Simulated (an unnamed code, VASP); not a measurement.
Two plane-wave programs on BAs

INCAR

```
PREC = Accurate
ENCUT = 420
EDIFF = 1E-6
ISMEAR = 0
SIGMA = 0.04
LREAL = F
LASPH = T
NELM = 120
ALGO = Normal
ISIF = 2
LWAVE = F
LCHARG = T
LDIPOL = T
IDIPOL = 3
DIPOL = 0.5 0.5 0.653
GGA = CA
LELF = T
LVHAR = T
LVACPOTAV = T
NBANDS = 11
GGA_COMPAT = F
NELMDL = -8
```

File KPOINTS:

```
regular mesh
0
Gamma
  12 12 1
```

The input POSCAR:

```
BAs
1.0
    3.3661435477      0.0000000000      0.0000000000
   -1.6830717739      2.9151658251      0.0000000000
    0.0000000000      0.0000000000     21.3400000000
B As
1 1
Direct
    0.3333333333      0.6666666667      0.6544193272
    0.0000000000      0.0000000000      0.6521200668
```

Input for the unnamed code:

```yaml
crystal:
  lattice:
    - [3.3661435477, 0.0, 0.0]
    - [-1.6830717739, 2.9151658251, 0.0]
    - [0.0, 0.0, 21.34]
  atoms:
    - { symbol: B, position: [0.3333333333, 0.6666666667, 0.6544193272] }
    - { symbol: As, position: [0.0, 0.0, 0.6521200668] }
basis:
  ecutwfc: 420
kpoints:
  mp_grid: { grid: [12, 12, 1] }
hamiltonian:
  xc: lda
  pseudopotentials: { kind: paw, paw: { folder: soft_1 } }
scf:
  occupations: { method: gaussian, width: 0.04 }
  n_extra_bands: 6
  max_iter: 160
output:
  forces: true
  eigenvalues: true
  write_density: true
  write_potential: true
  elf: true
  volumetric_format: npy
efield:
  axis: 3
  dipole_correction: true
```

Alike in both runs: task single point; functional LDA; k mesh 12 × 12 × 1; occupations gaussian, width 0.04 eV; no spin polarisation.

|  | VASP | unnamed code |
| --- | --- | --- |
| version | VASP 6.6.1 | unnamed code |
| potentials or method | VASP PAW LDA potentials, release 64 (B, As), cutoff 420 eV | scalar-relativistic, plane waves, PAW |
| valence electrons in the cell | 8 | 18 |

|  | VASP | unnamed code | unnamed code less VASP |
| --- | --- | --- | --- |
| gap on the k mesh at the Fermi level (eV) | 0.73 | 0.74 | +0.011 |
| least direct gap on the mesh (eV) | 0.73 | 0.74 | +0.011 |
| rms of the force components (eV/Å) | 0.048 | 0.050 | +0.0016 |

The unnamed code warns that its potentials were made for another functional, while VASP's fit it. LDA's correlation is that of Perdew and Zunger in VASP and of Perdew and Wang (1992) in the unnamed code. Atom by atom the forces differ by 0.002 eV/Å (rms over components). VASP's potentials hold 8 valence electrons a cell and the unnamed code's 18, so a difference there can come from the potentials and not from the codes. The unnamed code's warnings: xc potential rough in thin density.

Cost of the runs:

|  | unnamed code | VASP |
| --- | --- | --- |
| wall time | 3.1 s | not given |
| run on | 2 threads | 1 core |
| processor | AMD EPYC 7R13 (Zen 3) | Intel Xeon 6975P-C (Granite Rapids) |
| launch command | `dft run input.yaml --threads 2 --pin off --max-ram 5120MiB --backend cpu --events-out ev --progress --plain --runs-dir out` | `mpirun -np 1 vasp_std > vasp.out` |

Each time is that of a single run on a shared host, so it is rough. A run may also have computed things that aren't shown. The unnamed code was a development build. These times show the scale of the cost.
